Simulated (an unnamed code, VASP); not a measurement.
**AlN: VASP beside the unnamed code**

Contents of INCAR:

```
SYSTEM = AlN
ALGO = Normal
EDIFF = 1E-6
ENCUT = 520
ISIF = 2
ISMEAR = 0
LASPH = .True.
LCHARG = .False.
LREAL = .False.
LWAVE = .False.
NBANDS = 16
NELM = 60
PREC = Accurate
SIGMA = 0.05
```

File KPOINTS:

```
k-points
0
Gamma
  9 9 6
  0 0 0
```

The input POSCAR:

```
AlN
1.0
    3.3577558766      0.0000000000      0.0000000000
   -1.6788779383      2.9079018889      0.0000000000
    0.0000000000      0.0000000000      4.2032046078
Al N
2 2
Direct
    0.3333333333      0.6666666667      0.7664069085
    0.6666666667      0.3333333333      0.2664069085
    0.3333333333      0.6666666667      0.2183955428
    0.6666666667      0.3333333333      0.7183955428
```

Input for the unnamed code:

```yaml
crystal:
  lattice:
    - [3.3577558766, 0.0, 0.0]
    - [-1.6788779383, 2.9079018889, 0.0]
    - [0.0, 0.0, 4.2032046078]
  atoms:
    - { symbol: Al, position: [0.3333333333, 0.6666666667, 0.7664069085] }
    - { symbol: Al, position: [0.6666666667, 0.3333333333, 0.2664069085] }
    - { symbol: "N", position: [0.3333333333, 0.6666666667, 0.2183955428] }
    - { symbol: "N", position: [0.6666666667, 0.3333333333, 0.7183955428] }
basis:
  ecutwfc: 520.0
kpoints:
  mp_grid: { grid: [9, 9, 6] }
hamiltonian:
  xc: lda
  pseudopotentials: { kind: paw, paw: { folder: soft_1 } }
scf:
  occupations: { method: gaussian, width: 0.05 }
output:
  forces: true
  stress: true
  eigenvalues: true
```

Change from the starting cell: mode 4 frozen in at -0.130 Å, equal normal strain along x, y and z +0.0250.

Alike in both runs: task single point; functional LDA; k mesh 9 × 9 × 6; occupations gaussian, width 0.05 eV; no spin polarisation.

|  | VASP | unnamed code |
| --- | --- | --- |
| version | VASP 6.6.1 | unnamed code |
| potentials or method | VASP PAW LDA potentials, release 64 (Al, N), cutoff 520 eV | scalar-relativistic, plane waves, PAW |
| valence electrons in the cell | 16 | 16 |

```csv
,VASP,unnamed code,unnamed code less VASP
gap on the k mesh at the Fermi level (eV),3.25,3.24,-0.006
least direct gap on the mesh (eV),3.25,3.24,-0.006
pressure (GPa),-10.5,-11.0,-0.48
"traceless stress, the component that is largest in VASP (GPa)",12.37,12.27,-0.102
rms of the force components (eV/Å),0.360,0.343,-0.0172
```

LDA's correlation is that of Perdew and Zunger in VASP and of Perdew and Wang (1992) in the unnamed code. Atom by atom the forces differ by 0.017 eV/Å (rms over components).

Cost of the runs:

|  | VASP | unnamed code |
| --- | --- | --- |
| wall time | not given | 1 s |
| run on | 1 core | 1 thread |
| processor | Intel Xeon Platinum 8488C (Sapphire Rapids) | AMD EPYC 9R45 (Zen 5) |
| launch command | `mpirun -np 1 vasp_std > vasp.out` | `dft run input.yaml --threads 1 --pin off --max-ram 2048MiB --backend cpu --events-out ev --progress --plain --runs-dir out` |

Each run was timed once on a host shared with other jobs, which can slow it. A time includes anything else that the run computed. The unnamed code was a development build.
